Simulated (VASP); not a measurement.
**YS: relaxation of cell and atoms with LDA**

The system is YS.

```
Y S
1.0
     0.00000    2.74365    2.74365
     2.74365    0.00000    2.74365
     2.74365    2.74365    0.00000
Y S
1 1
Direct
  0.50000 0.50000 0.50000
  0.00000 0.00000 0.00000
```

- Program: VASP 6.6.1
- Task: relaxation of cell and atoms
- Functional: LDA
- Potentials or basis: VASP PAW LDA potentials, release 64 (Y_sv, S)
- Cutoff: 500 eV
- k mesh: 14 × 14 × 14
- Occupations: gaussian, width 0.1 eV
- Spin: no spin polarisation
- Dipole correction: no
- Further INCAR settings: ALGO = Normal; EDIFF = 1e-07; IBRION = 2; EDIFFG = -0.005; NSW = 100; ISIF = 3

```yaml
Relaxed_volume: 19.89 Å³/atom
Relaxed_cell: a = 3.832 Å, b = 3.832 Å, c = 3.832 Å, α = 60.00°, β = 60.00°, γ = 60.00°
Space_group_after_relaxing_to_0.1_Å: Fm-3m (No. 225)
Energy_gained_by_relaxing: 9.6 meV/atom
Ionic_steps: 3
Pressure_after_relaxing: 0.0 GPa
Band_gap_on_the_k_mesh: zero (an odd number of electrons rules out a gap without spin polarisation)
```

The path:
| step | energy change (eV) | largest force (eV/Å) | pressure (GPa) | volume (Å³) |
| --- | --- | --- | --- | --- |
| 1 | 0.0000 | 0.0000 | -3.86 | 41.31 |
| 2 | -0.0020 | 0.0000 | 4.14 | 38.40 |
| 3 | -0.0192 | 0.0000 | -0.02 | 39.78 |

Final structure:
```yaml
crystal:
  lattice:
    - [0.00000, 2.70935, 2.70935]
    - [2.70935, 0.00000, 2.70935]
    - [2.70935, 2.70935, 0.00000]
  atoms:
    - { symbol: Y, position: [0.50000, 0.50000, 0.50000] }
    - { symbol: S, position: [0.00000, 0.00000, 0.00000] }
```

Levels at points of the mesh, in eV from the Fermi level:
| k point | band 5 | band 6 | band 7 | band 8 | band 9 | band 10 | band 11 | band 12 |
| --- | --- | --- | --- | --- | --- | --- | --- | --- |
| (0.00, 0.00, 0.00) | -15.12 | -3.32 | -3.32 | -3.32 | -0.23 | -0.23 | -0.23 | 0.65 |
| (0.50, 0.00, 0.00) | -13.65 | -7.22 | -5.31 | -5.31 | 2.16 | 2.85 | 2.91 | 2.91 |
| (0.50, 0.50, 0.00) | -14.46 | -5.46 | -4.03 | -4.03 | -2.47 | 1.97 | 3.41 | 4.00 |

Wall time 100 s on 1 thread of Intel(R) Xeon(R) Processor (Emerald Rapids) (shared host), peak memory 0.21 GiB.

Caveat: an odd number of electrons without spin polarisation forces a metal; a magnetic or distorted state may lie lower. Zero-point motion and thermal expansion aren't in these numbers.
